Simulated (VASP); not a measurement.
Write the native input for VASP 6.6.1 that does the following.

- Task: single point
- Functional: PBE
- Dispersion: D3(BJ)
- Potentials or basis: VASP PAW PBE potentials, release 64 (Zr_sv, C, H, O)
- Cutoff: 520 eV
- k mesh: 3 × 3 × 1
- Occupations: fermi-dirac, width 0.05 eV
- Spin: no spin polarisation
- Dipole correction: no
- Further INCAR settings: LREAL = Auto; ALGO = Normal; EDIFF = 1e-06; NBANDS = 90

The structure of Zr12HCO lies in POSCAR:

```
Zr12HCO
1.0
    6.4600000000      0.0000000000      0.0000000000
    3.2300000000      5.5945240000      0.0000000000
    0.0000000000      0.0000000000     20.1453900000
Zr C H O
12 1 1 1
Direct
    0.0000000000      0.0000000000      0.0496391482
    0.5000000000      0.0000000000      0.0496391482
   -0.0000033962      0.5000067924      0.0496391482
    0.4999966038      0.5000067924      0.0496391482
   -0.1660395836      0.3316457307      0.1751864819
    0.3336295639      0.3327718319      0.1758566104
   -0.1671082729      0.8336902299      0.1749631057
    0.3319072137      0.8346375849      0.1745213173
    0.0002229630     -0.0007864834      0.2997261408
    0.5024391981     -0.0030208111      0.2994531255
   -0.0029191362      0.5036710898      0.2995524038
    0.5016910485      0.5016333829      0.3081747238
    0.5286365922      0.4586091685      0.4354097885
    0.5796249645      0.6306881515      0.4408552031
    0.5109831947      0.3968880999      0.4915913765
```

These files were run (other wordings do the same):

INCAR

```
SYSTEM = Zr12HCO
PREC = Accurate
ENCUT = 520
EDIFF = 1E-6
ISMEAR = -1
SIGMA = 0.05
LREAL = Auto
LASPH = .True.
NELM = 100
ALGO = Normal
ISIF = 2
LWAVE = .False.
LCHARG = .True.
GGA = PE
IVDW = 12
LELF = .True.
LVHAR = .True.
NBANDS = 90
```

KPOINTS

```
Automatic mesh
0
Gamma
  3 3 1
  0 0 0
```

Potentials or basis: VASP PAW PBE potentials, release 64 (Zr_sv, C, H, O).

Launch:

```console
$ cat potpaw_PBE.64/Zr_sv/POTCAR potpaw_PBE.64/C/POTCAR potpaw_PBE.64/H/POTCAR potpaw_PBE.64/O/POTCAR > POTCAR
$ mpirun -np 1 vasp_std > vasp.out
```

It gave:

```
Largest force              : 1.875 eV/Å
Band gap on the k mesh     : zero (an odd number of electrons rules out a gap without spin polarisation)
Dispersion energy per atom : -0.301 eV
```

Caveat: the k points lie up to 0.37 Å⁻¹ apart, too coarse for converged energies and pressures of a metal; there is no dipole correction, which matters where the two faces differ.

It took 9.5 min on 1 thread of AMD EPYC 9R45 96-Core Processor (Zen 5), on a shared host, peak memory 0.79 GiB.
